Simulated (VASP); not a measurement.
# In (I4/mmm) in VASP: further runs

The runs below take In through single point, with PBE.

All numbers are computed with VASP 6.6.1; they aren't measurements. Logs are shortened: lines on timing, memory, paths and dates and some standing lists are left out, and cuts for length are marked.

**1. The cell of the first run**

It takes space group I4/mmm (No. 139, tetragonal). Conventional cell: a = 3.257 Å, b = 3.257 Å, c = 5.185 Å, α = 90.00°, β = 90.00°, γ = 90.00°. In (site symmetry 4/mmm) has 12 In at 3.26 to 3.47 Å within 4.3 Å.

**2. Single point, PBE (27.49 Å³/atom)**

Contents of INCAR:

```
ALGO = Fast
EDIFF = 1E-6
ENCUT = 520
GGA = PE
ISIF = 2
ISMEAR = 0
LASPH = T
LCHARG = F
LREAL = F
LWAVE = F
NBANDS = 12
NELM = 100
PREC = Accurate
SIGMA = 0.15
```

Contents of KPOINTS:

```
k-points
0
Gamma
  20 20 20
```

Contents of POSCAR:

```
In
1.0
   -1.6283324759      1.6283324759      2.5923053016
    1.6283324759     -1.6283324759      2.5923053016
    1.6283324759      1.6283324759     -2.5923053016
In
1
Direct
    0.0000000000      0.0000000000      0.0000000000
```

Potentials or basis: VASP PAW PBE potentials, release 64 (In_d).

Started as:

```console
$ cat potpaw_PBE.64/In_d/POTCAR > POTCAR
$ mpirun -np 1 vasp_std > vasp.out
```

OUTCAR:

```text
EDIFF = 1E-6
   ENCUT = 520
   GGA = PE
   ISIF = 2
   ISMEAR = 0
   LASPH = T
   LREAL = F
   NELM = 100
   PREC = Accurate

 ion  position               nearest neighbor table
   1  0.000  0.000  0.000-

  LATTYP: Found a body centered tetragonal cell.
 ALAT       =     3.2566649518
 C/A-ratio  =     1.5920000000

  Lattice vectors:

 A1 = (  -1.6283324759,   1.6283324759,   2.5923053016)
 A2 = (   1.6283324759,  -1.6283324759,   2.5923053016)
 A3 = (   1.6283324759,   1.6283324759,  -2.5923053016)

Analysis of symmetry for initial positions (statically):
=====================================================================
 Subroutine PRICEL returns:
 Original cell was already a primitive cell.

 Routine SETGRP: Setting up the symmetry group for a
 body centered tetragonal supercell.

 Subroutine GETGRP returns: Found 16 space group operations
 (whereof 16 operations were pure point group operations)
 out of a pool of 16 trial point group operations.

The static configuration has the point symmetry D_4h.

Analysis of symmetry for dynamics (positions and initial velocities):
=====================================================================
 Subroutine PRICEL returns:
 Original cell was already a primitive cell.

 Routine SETGRP: Setting up the symmetry group for a
 body centered tetragonal supercell.

 Subroutine GETGRP returns: Found 16 space group operations
 (whereof 16 operations were pure point group operations)
 out of a pool of 16 trial point group operations.

The dynamic configuration has the point symmetry D_4h.

 Subroutine INISYM returns: Found 16 space group operations
 (whereof 16 operations are pure point group operations),
 and found     1 'primitive' translations

----------------------------------------------------------------------------------------

                                     Primitive cell

  volume of cell :      27.4936

  direct lattice vectors                    reciprocal lattice vectors
    -1.628332476  1.628332476  2.592305302     0.000000000  0.307062598  0.192878516
     1.628332476 -1.628332476  2.592305302     0.307062598  0.000000000  0.192878516
     1.628332476  1.628332476 -2.592305302     0.307062598  0.307062598  0.000000000

  length of vectors
     3.467416918  3.467416918  3.467416918     0.362614893  0.362614893  0.434252090

  position of ions in fractional coordinates (direct lattice)
     0.000000000  0.000000000  0.000000000

  ion indices of the primitive-cell ions
   primitive index   ion index
                 1           1

----------------------------------------------------------------------------------------

 KPOINTS: k-points

Automatic generation of k-mesh.
 Grid dimensions read from file:
 generate k-points for:   20   20   20

 Generating k-lattice:

  Cartesian coordinates                     Fractional coordinates (reciprocal lattice)
     0.000000000  0.015353130  0.009643926     0.050000000  0.000000000  0.000000000
     0.015353130  0.000000000  0.009643926     0.000000000  0.050000000  0.000000000
     0.015353130  0.015353130  0.000000000     0.000000000  0.000000000  0.050000000

  Length of vectors
     0.018130745  0.018130745  0.021712605

  Shift w.r.t. Gamma in fractional coordinates (k-lattice)
     0.000000000  0.000000000  0.000000000

 Subroutine IBZKPT returns following result:
 ===========================================

 Found    641 irreducible k-points:

 Following reciprocal coordinates:
            Coordinates               Weight
  0.000000  0.000000  0.000000      1.000000
  0.050000  0.000000  0.000000      8.000000
  0.100000 -0.000000  0.000000      8.000000
  0.150000 -0.000000  0.000000      8.000000
  0.200000 -0.000000  0.000000      8.000000
  0.250000 -0.000000  0.000000      8.000000
[... 16 lines left out ...]
 -0.400000  0.050000 -0.000000     16.000000
 -0.350000  0.050000 -0.000000     16.000000
 [... further k-points ...]
   k-points           NKPTS =    641   k-points in BZ     NKDIM =    641   number of bands    NBANDS=     12
   number of dos      NEDOS =    301   number of ions     NIONS =      1
   total plane-waves  NPLWV =  21952
   dimension x,y,z NGX =    28 NGY =   28 NGZ =   28
   dimension x,y,z NGXF=    56 NGYF=   56 NGZF=   56
   ions per type =               1
   NGX,Y,Z   is equivalent  to a cutoff of  13.42, 13.42, 13.42 a.u.
   NGXF,Y,Z  is equivalent  to a cutoff of  26.85, 26.85, 26.85 a.u.
 SYSTEM =  unknown system
   PREC   = accura    normal or accurate (medium, high low for compatibility)
   ISTART =      0    job   : 0-new  1-cont  2-samecut
   ICHARG =      2    charge: 1-file 2-atom 10-const
   ISPIN  =      1    spin polarized calculation?
   LNONCOLLINEAR =      F non collinear calculations
   LSORBIT =      F    spin-orbit coupling
   LASPH  =      T    aspherical Exc in radial PAW
   ENCUT  =  520.0 eV  38.22 Ry    6.18 a.u.   6.45  6.45  6.45*2*pi/ulx,y,z
   NELM   =    100;   NELMIN=  2; NELMDL= -5     # of ELM steps
   EDIFF  = 0.1E-05   stopping-criterion for ELM
   LREAL  =      F    real-space projection
   EDIFFG = 0.1E-04   stopping-criterion for IOM
   NSW    =      0    number of steps for IOM
   IBRION =     -1    ionic relax: 0-MD 1-quasi-New 2-CG
   NFREE  =      0    steps in history (QN), initial steepest desc. (CG)
   ISIF   =      2    stress and relaxation
   ISYM   =      2    0-nonsym 1-usesym 2-fastsym
   POTIM  = 0.5000    time-step for ionic-motion
   TEBEG  =    0.0;   TEEND  =   0.0 temperature during run
   PSTRESS=    0.0 pullay stress
   NELECT =      13.0000    total number of electrons
   NUPDOWN=      -1.0000    fix difference up-down
   EMIN   =  10.00;   EMAX   =-10.00  energy-range for DOS
   EFERMI =   0.00;   METHOD = LEGACY
   ISMEAR =     0;   SIGMA  =   0.15  broadening in eV -4-tet -1-fermi 0-gaus
   EFERMI_NEDOS =   21; number of points for ismear=-14 and -15
   IALGO  =     68    algorithm
   IMIX   =      4    mixing-type and parameters
     AMIX     =   0.40;   BMIX     =  1.00
     AMIX_MAG =   1.60;   BMIX_MAG =  1.00
  volume/ion in A,a.u.               =      27.49       185.54
  Fermi-wavevector in a.u.,A,eV,Ry     =   1.275396  2.410150 22.131725  1.626636
  Thomas-Fermi vector in A             =   2.408111
   LORBIT       =      0    0 simple, 1 ext, 2 COOP (PROOUT), +10 PAW based schemes
   GGA     = PE    functional components
   LHFCALC =     F    Hartree Fock is set to
   AEXX    =    0.0000 exact exchange contribution
   IVDW    =     0    specifies the selected vdW correction
   LEPSILON=     F    determine dielectric tensor
   LRPA    =     F    only Hartree local field effects (RPA)
 non-spin polarized calculation
 RMM-DIIS sequential band-by-band and
 Gauss-broadening in eV      SIGMA  =   0.15
  energy-cutoff  :      520.00
  volume of cell :       27.49
 maximum number of plane-waves:       755
 NGX is ok and might be reduce to    28

 number of electron      12.9999999 magnetization

 Free energy of the ion-electron system (eV)
  ---------------------------------------------------
  ext. energy  EPLUGINS =         0.00000000
  ---------------------------------------------------
  free energy    TOTEN  =        -2.56093940 eV

  energy without entropy =       -2.55556058  energy(sigma->0) =       -2.55824999

 E-fermi :   6.9571     XC(G=0): -10.0185

 val. band max:        6.9558971283   @ k =   0.3000   0.1500   0.0500
 cond. band min:       6.9646768083   @ k =   0.5000   0.4000   0.0500
 fundamental gap:      0.0087796800
 Fermi energy:         6.9570872094

 k-point     1 :       0.0000    0.0000    0.0000
  band No.  band energies     occupation
      1      -7.7252      2.00000
      2      -7.5690      2.00000
      3      -7.5690      2.00000
      4      -7.5539      2.00000
      5      -7.4027      2.00000
      6      -2.2389      2.00000
      7      17.0801      0.00000
      8      17.0801      0.00000
      9      17.2291      0.00000
     10      18.5331      0.00000
     11      20.5094      0.00000
     12      20.7722      0.00000

 k-point     2 :       0.0500    0.0000    0.0000
  band No.  band energies     occupation
      1      -7.7206      2.00000
      2      -7.5700      2.00000
      3      -7.5657      2.00000
      4      -7.5524      2.00000
      5      -7.4047      2.00000
      6      -2.1861      2.00000
      7      16.4163      0.00000
      8      17.0234      0.00000
      9      17.0298      0.00000
     10      18.3527      0.00000
     11      20.4629      0.00000
     12      20.8194      0.00000

 k-point     3 :       0.1000   -0.0000    0.0000
  band No.  band energies     occupation
      1      -7.7084      2.00000
      2      -7.5755      2.00000
      3      -7.5566      2.00000
      4      -7.5447      2.00000
      5      -7.4100      2.00000
      6      -2.0271      2.00000
      7      14.9317      0.00000
      8      16.5927      0.00000
      9      16.9006      0.00000
     10      18.2328      0.00000
     11      19.9154      0.00000
     12      21.2721      0.00000

 k-point     4 :       0.1500   -0.0000    0.0000
  band No.  band energies     occupation
      1      -7.6933      2.00000
      2      -7.5862      2.00000
      3      -7.5440      2.00000
      4      -7.5272      2.00000
      5      -7.4167      2.00000
      6      -1.7604      2.00000
      7      13.2766      0.00000
      8      16.0565      0.00000
      9      16.7370      0.00000
     10      18.1708      0.00000
     11      19.3529      0.00000
     12      21.8248      0.00000

 k-point     5 :       0.2000   -0.0000    0.0000
  band No.  band energies     occupation
      1      -7.6806      2.00000
      2      -7.6008      2.00000
      3      -7.5322      2.00000
      4      -7.4984      2.00000
      5      -7.4209      2.00000
      6      -1.3845      2.00000
      7      11.6249      0.00000
      8      15.5041      0.00000
      9      16.5763      0.00000
     10      18.1151      0.00000
     11      18.8645      0.00000
     12      22.4630      0.00000
[... 228 lines left out ...]
      1      -7.6742      2.00000
      2      -7.6651      2.00000
      3      -7.5556      2.00000
      4      -7.3681      2.00000
      5      -7.3128      2.00000
      6       2.6785      2.00000
      7       3.9607      2.00000
      8      13.4754      0.00000
      9      15.7531      0.00000
     10      17.4587      0.00000
     11      17.8501      0.00000
     12      20.8002      0.00000

 k-point    22 :      -0.4500    0.0500   -0.0000
  band No.  band energies     occupation
      1      -7.6707      2.00000
      2      -7.6630      2.00000
      3      -7.5528      2.00000
      4      -7.3765      2.00000
      5      -7.3213      2.00000
      6       1.8853      2.00000
      7       4.9177      2.00000
      8      13.5138      0.00000
      9      15.8761      0.00000
     10      17.5293      0.00000
     11      17.9487      0.00000
     12      20.9051      0.00000

 k-point    23 :      -0.4000    0.0500   -0.0000
  band No.  band energies     occupation
      1      -7.6618      2.00000
      2      -7.6604      2.00000
      3      -7.5461      2.00000
      4      -7.3915      2.00000
      5      -7.3434      2.00000
      6       1.0225      2.00000
      7       6.1536      2.00000
      8      13.6593      0.00000
      9      15.9768      0.00000
     10      17.6987      0.00000
     11      18.1670      0.00000
     12      20.7457      0.00000

 k-point    24 :      -0.3500    0.0500   -0.0000
  band No.  band energies     occupation
      1      -7.6581      2.00000
      2      -7.6486      2.00000
      3      -7.5372      2.00000
      4      -7.4114      2.00000
      5      -7.3754      2.00000
      6       0.2435      2.00000
      7       7.5124      0.00000
      8      13.9061      0.00000
      9      16.0640      0.00000
     10      17.9452      0.00000
     11      18.4886      0.00000
     12      20.6693      0.00000

 [... further k-points ...]

------------------------ aborting loop because EDIFF is reached ----------------------------------------

  FORCE on cell =-STRESS in cart. coord.  units (eV):
  Direction    XX          YY          ZZ          XY          YZ          ZX
  --------------------------------------------------------------------------------------
  -------------------------------------------------------------------------------------
  Total        0.0101105      0.0101105     -0.0338641      0.0000000      0.0000000      0.0000000
  in kB        0.5891858      0.5891858     -1.9734110      0.0000000      0.0000000      0.0000000
  external PRESSURE =      -0.2650132 kB  Pullay stress =       0.0000000 kB

 VOLUME and BASIS-vectors are now :
 -----------------------------------------------------------------------------
  energy-cutoff  :      520.00
  volume of cell :       27.49
      direct lattice vectors                 reciprocal lattice vectors
    -1.628332476  1.628332476  2.592305302     0.000000000  0.307062598  0.192878516
     1.628332476 -1.628332476  2.592305302     0.307062598  0.000000000  0.192878516
     1.628332476  1.628332476 -2.592305302     0.307062598  0.307062598  0.000000000

 POSITION                                       TOTAL-FORCE (eV/Angst)
 -----------------------------------------------------------------------------------
      0.00000      0.00000      0.00000         0.000000      0.000000     -0.000000
 -----------------------------------------------------------------------------------
    total drift:                               -0.000000     -0.000000     -0.000000

  FREE ENERGIE OF THE ION-ELECTRON SYSTEM (eV)
  ---------------------------------------------------
  free  energy   TOTEN  =        -2.5609394029 eV

  energy  without entropy=       -2.5555605825  energy(sigma->0) =       -2.55824999
```

Wall time 2.5 min (1 thread of Intel Xeon Platinum 8488C (Sapphire Rapids), shared host); peak memory 0.32 GiB.

Results:

```yaml
Free_energy: -2.5609 eV
Pressure: 0.0 GPa
Band_gap_on_the_k_mesh: zero (an odd number of electrons rules out a gap without spin polarisation)
```

Caveat: spin-orbit coupling is left out, which moves the levels of the heavy elements.

**3. Single point, PBE (27.49 Å³/atom)**

Contents of INCAR:

```
SYSTEM = In
ALGO     = Fast           ! electronic algorithm
EDIFF    = 1E-7           ! SCF threshold, eV
ENCUT    = 520            ! plane-wave cutoff, eV
GGA      = PE             ! functional
ISIF     = 2              ! what is computed and relaxed
ISMEAR   = 0              ! smearing method
LASPH    = .True.         ! aspherical terms in the spheres
LCHARG   = .False.        ! write CHGCAR
LREAL    = .False.        ! projectors in reciprocal space
LWAVE    = .False.        ! write WAVECAR
NBANDS   = 12             ! bands
NELM     = 80             ! most SCF steps
PREC     = Accurate       ! precision mode
SIGMA    = 0.15           ! smearing width, eV
```

Contents of KPOINTS:

```
k-points
0
Gamma
  20 20 20
  0 0 0
```

Contents of POSCAR:

```
In
1.0
   -1.7646147630      1.7646147630      2.2073566070
    1.7646147630     -1.7646147630      2.2073566070
    1.7646147630      1.7646147630     -2.2073566070
In
1
Direct
    0.0000000000      0.0000000000      0.0000000000
```

Potentials or basis: VASP PAW PBE potentials, release 64 (In_d).

Started as:

```console
$ cat potpaw_PBE.64/In_d/POTCAR > POTCAR
$ mpirun -np 1 vasp_std > vasp.out
```

It took 3.1 min on 1 thread of Intel Xeon Platinum 8488C (Sapphire Rapids), shared host; peak memory 0.32 GiB.

Results (log left out):

* Free energy: -2.5593 eV
* Pressure: 0.0 GPa
* Band gap on the k mesh: zero (an odd number of electrons rules out a gap without spin polarisation)

Stress tensor (GPa, compression positive):
```
-0.25  0.00  0.00
 0.00 -0.25  0.00
 0.00  0.00  0.45
```

Levels at points of the mesh, in eV from the Fermi level:
```
           k point  band 2  band 3  band 4  band 5  band 6  band 7  band 8  band 9  band 10  band 11
(0.00, 0.00, 0.00)  -14.61  -14.50  -14.49  -14.37   -9.19   10.03   10.32   10.32    11.60    13.67
(0.50, 0.00, 0.00)  -14.63  -14.50  -14.32  -14.26   -4.24   -3.13    7.07    8.38    11.28    11.32
(0.50, 0.50, 0.00)  -14.67  -14.31  -14.31  -14.22   -2.82   -2.42    4.28    4.92     7.87     8.01
(0.50, 0.50, 0.50)  -14.69  -14.30  -14.25  -14.25   -1.12   -0.83    2.91    2.91     5.95     6.54
```

Caveat: spin-orbit coupling is left out, which moves the levels of the heavy elements.
